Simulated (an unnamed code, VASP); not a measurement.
One calculation of Bi, two programs

```
Bi
1.0
     2.27300    1.31232    3.83538
    -2.27300    1.31232    3.83538
     0.00000   -2.62463    3.83538
Bi
2
Direct
  0.23389 0.23389 0.23389
  0.76611 0.76611 0.76611
```

Change from the starting cell: zz strain of -3 %, crystal datasets.

Alike in both runs: task electric field gradients; functional PBE; k mesh 11 × 11 × 11; occupations fermi-dirac, width 0.03 eV; no spin polarisation.

|  | VASP | unnamed code |
| --- | --- | --- |
| version | VASP 6.6.1 | unnamed code |
| potentials or method | VASP PAW PBE potentials, release 64 (Bi_d), cutoff 400 eV | all-electron PAW with datasets made for the crystal, scalar-relativistic |

The unnamed code gave:

```
pressure (GPa)                                                : 3.3
traceless stress, the component that is largest in VASP (GPa) : 0.46
rms of the force components (eV/Å)                            : 0.211
size of Vzz on the site where it differs most (V/Å²)          : 57.9
```

Problem. Which values does VASP return?

Solution. Pressure (GPa): 3.2; traceless stress, the component that is largest in VASP (GPa): 0.45; rms of the force components (eV/Å): 0.215; size of Vzz on the site where it differs most (V/Å²): 55.2.

Atom by atom the forces differ by 0.004 eV/Å (rms over components). The unnamed code ran all-electron here, and VASP with PAW potentials.

Spin-orbit coupling is off throughout.

How long it took:

|  | VASP | unnamed code |
| --- | --- | --- |
| wall time | not given | 10 s |
| run on | 1 core | 1 thread |
| processor | Intel Xeon 8259CL | Intel Xeon 6975P-C (Granite Rapids) |
| launch command | `mpirun -np 1 vasp_std > vasp.out` | `dft run input.yaml --threads 1 --pin off --max-ram 3072MiB --backend cpu --events-out ev --progress --plain --runs-dir out` |

Each time is that of a single run on a shared host, so it is rough. A run may also have computed things that aren't shown. The unnamed code was a development build.
